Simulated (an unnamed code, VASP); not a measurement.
**S: VASP beside the unnamed code**

```
S
1.0
     0.00000    1.89463    2.04421
     1.89463    0.00000    2.04421
     1.89463    1.89463    0.00000
S
1
Direct
  0.00000 0.00000 0.00000
```

Change from the starting cell: strain -0.050 along x and y, +0.025 along z, atoms carried along.

Alike in both runs: task single point; functional PBEsol; k mesh 20 × 20 × 20; occupations gaussian, width 0.15 eV; no spin polarisation.

|  | VASP | unnamed code |
| --- | --- | --- |
| version | VASP 6.6.1 | unnamed code |
| potentials or method | VASP PAW PBE potentials, release 64 (S) | scalar-relativistic, plane waves, PAW |
| plane-wave cutoff (eV) | 520 | 420 |
| valence electrons in the cell | 6 | 6 |

|  | VASP | unnamed code | unnamed code less VASP |
| --- | --- | --- | --- |
| gap on the k mesh at the Fermi level (eV) | none | none | - |
| pressure (GPa) | 1.7 | 1.7 | -0.06 |
| traceless stress, the component that is largest in VASP (GPa) | 4.62 | 4.64 | +0.020 |

VASP's potentials were made for PBE, not for PBEsol. A gap of «none» marks a metal or a gap that the smearing closes.
